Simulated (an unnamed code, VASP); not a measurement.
LiF in VASP and in the unnamed code

POSCAR

```
LiF
1.0
    2.5595330000      0.0000000000      0.0000000000
    0.0000000000      2.5595330000      0.0000000000
    0.0000000000      0.0000000000      2.4571516800
Li F
1 1
Direct
    0.0000000000      0.0000000000      0.0000000000
    0.5000000000      0.5000000000      0.5000000000
```

File INCAR.step1:

```
SYSTEM = LiF
PREC = Accurate
ENCUT = 1490
ISMEAR = 0
SIGMA = 0.05
LREAL = .False.
LASPH = .True.
NELM = 120
NBANDS = 12
GGA = PE
ALGO = Normal
EDIFF = 1E-5
LWAVE = .True.
LCHARG = .False.
GGA_COMPAT = .False.
```

Contents of INCAR.step2:

```
SYSTEM = LiF
PREC = Accurate
ENCUT = 1490
EDIFF = 1E-6
ISMEAR = 0
SIGMA = 0.05
LREAL = .False.
LASPH = .True.
NELM = 120
ALGO = Normal
ISIF = 2
LWAVE = .False.
LCHARG = .False.
METAGGA = R2SCAN
LMIXTAU = .True.
NBANDS = 12
ISTART = 1
GGA_COMPAT = .False.
```

KPOINTS

```
regular mesh
0
Gamma
  10 10 10
  0 0 0
```

Input for the unnamed code:

```yaml
crystal:
  lattice:
    - [2.559533, 0.0, 0.0]
    - [0.0, 2.559533, 0.0]
    - [0.0, 0.0, 2.45715168]
  atoms:
    - { symbol: Li, position: [0.0, 0.0, 0.0] }
    - { symbol: F, position: [0.5, 0.5, 0.5] }
basis:
  ecutwfc: 500
kpoints:
  mp_grid: { grid: [10, 10, 10] }
hamiltonian:
  xc: r2scan
scf:
  occupations: { method: gaussian, width: 0.05 }
output:
  forces: true
  stress: true
  eigenvalues: true
```

Change from the starting cell: strain +0.000 along x and y, -0.040 along z, atoms carried along.

Alike in both runs: task single point; functional r2SCAN; k mesh 10 × 10 × 10; occupations gaussian, width 0.05 eV; no spin polarisation.

```csv
,VASP,unnamed code
version,VASP 6.6.1,unnamed code
potentials or method,"VASP PAW PBE potentials, release 64 (Li_sv, F_h)","scalar-relativistic, plane waves, PAW"
plane-wave cutoff (eV),1490,500
valence electrons in the cell,10,10
```

|  | VASP | unnamed code | unnamed code less VASP |
| --- | --- | --- | --- |
| gap on the k mesh at the Fermi level (eV) | 8.78 | 8.59 | -0.196 |
| least direct gap on the mesh (eV) | 9.40 | 9.20 | -0.199 |
| pressure (GPa) | -1.8 | -0.6 | +1.22 |
| traceless stress, the component that is largest in VASP (GPa) | 8.56 | 8.58 | +0.017 |

VASP's potentials were made for PBE, not for r2SCAN. The functional is the same, so the differences come from potentials, cutoffs and numerics.

Cost of the runs:

- unnamed code: 1.4 s of wall time on 1 thread (processor not recorded), started by `dft run input.yaml --threads 1 --pin off --max-ram 1228MiB --backend cpu --events-out ev --progress --plain --runs-dir out`.

Each run was timed once on a shared host, so it is rough. A time includes anything else that the run computed. The unnamed code was a development build. These times show the scale of the cost.
